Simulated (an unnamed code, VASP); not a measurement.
**SnO2: VASP beside the unnamed code**

The input POSCAR:

```
SnO2
1.0
    1.5524093522      0.8962839574      4.9926162874
   -1.5524093522      0.8962839574      4.9926162874
    0.0000000000     -1.7925679148      4.9926162874
Sn O
1 2
Direct
    0.5000000000      0.5000000000      0.5000000000
    0.2371700000      0.2371700000      0.2371700000
    0.7628300000      0.7628300000      0.7628300000
```

INCAR.step1

```
PREC = Accurate ; ENCUT = 520
ISMEAR = 0 ; SIGMA = 0.05
LREAL = F ; LASPH = T
NELM = 100 ; NBANDS = 20
GGA = PE ; ALGO = Normal
EDIFF = 1E-4 ; LWAVE = T
LCHARG = F
```

The input INCAR.step2:

```
PREC = Accurate ; ENCUT = 520
EDIFF = 1E-6 ; ISMEAR = 0
SIGMA = 0.05 ; LREAL = F
LASPH = T ; NELM = 100
ALGO = Normal ; ISIF = 2
LWAVE = F ; LCHARG = F
METAGGA = R2SCAN ; LMIXTAU = T
NBANDS = 20 ; ISTART = 1
```

File KPOINTS:

```
Automatic mesh
0
Gamma
  12 12 12
```

Input for the unnamed code:

```yaml
crystal:
  lattice:
    - [1.5524093522, 0.8962839574, 4.9926162874]
    - [-1.5524093522, 0.8962839574, 4.9926162874]
    - [0.0, -1.7925679148, 4.9926162874]
  atoms:
    - { symbol: Sn, position: [0.5, 0.5, 0.5] }
    - { symbol: O, position: [0.23717, 0.23717, 0.23717] }
    - { symbol: O, position: [0.76283, 0.76283, 0.76283] }
basis:
  ecutwfc: 500
kpoints:
  mp_grid: { grid: [12, 12, 12] }
hamiltonian:
  xc: r2scan
scf:
  occupations: { method: gaussian, width: 0.05 }
output:
  forces: true
  stress: true
  eigenvalues: true
```

Change from the starting cell: strain -0.040 along x and y, +0.040 along z, atoms carried along.

Alike in both runs: task single point; functional r2SCAN; k mesh 12 × 12 × 12; occupations gaussian, width 0.05 eV; no spin polarisation.

|  | VASP | unnamed code |
| --- | --- | --- |
| version | VASP 6.6.1 | unnamed code |
| potentials or method | VASP PAW PBE potentials, release 64 (Sn_d, O) | scalar-relativistic, plane waves, PAW |
| plane-wave cutoff (eV) | 520 | 500 |
| valence electrons in the cell | 26 | 26 |

The unnamed code gave:

- gap on the k mesh at the Fermi level (eV): 3.27
- least direct gap on the mesh (eV): 3.51
- pressure (GPa): 4.7
- traceless stress, the component that is largest in VASP (GPa): -9.07
- rms of the force components (eV/Å): 0.197

Question: What did VASP give for the same quantities?

Answer: gap on the k mesh at the Fermi level (eV): 3.27; least direct gap on the mesh (eV): 3.51; pressure (GPa): 5.9; traceless stress, the component that is largest in VASP (GPa): -9.68; rms of the force components (eV/Å): 0.151.

VASP's potentials were made for PBE, not for r2SCAN. Atom by atom the forces differ by 0.047 eV/Å (rms over components).

Time and hardware:

- unnamed code: 10 s of wall time on 1 thread of an Intel Xeon at 2.7 GHz, started by `dft run input.yaml --threads 1 --pin off --max-ram 2560MiB --backend cpu --events-out ev --progress --plain --runs-dir out`.

Each time is that of a single run on a host shared with other jobs, which can slow it. A time includes anything else that the run computed. The unnamed code was a development build. These times show the scale of the cost.
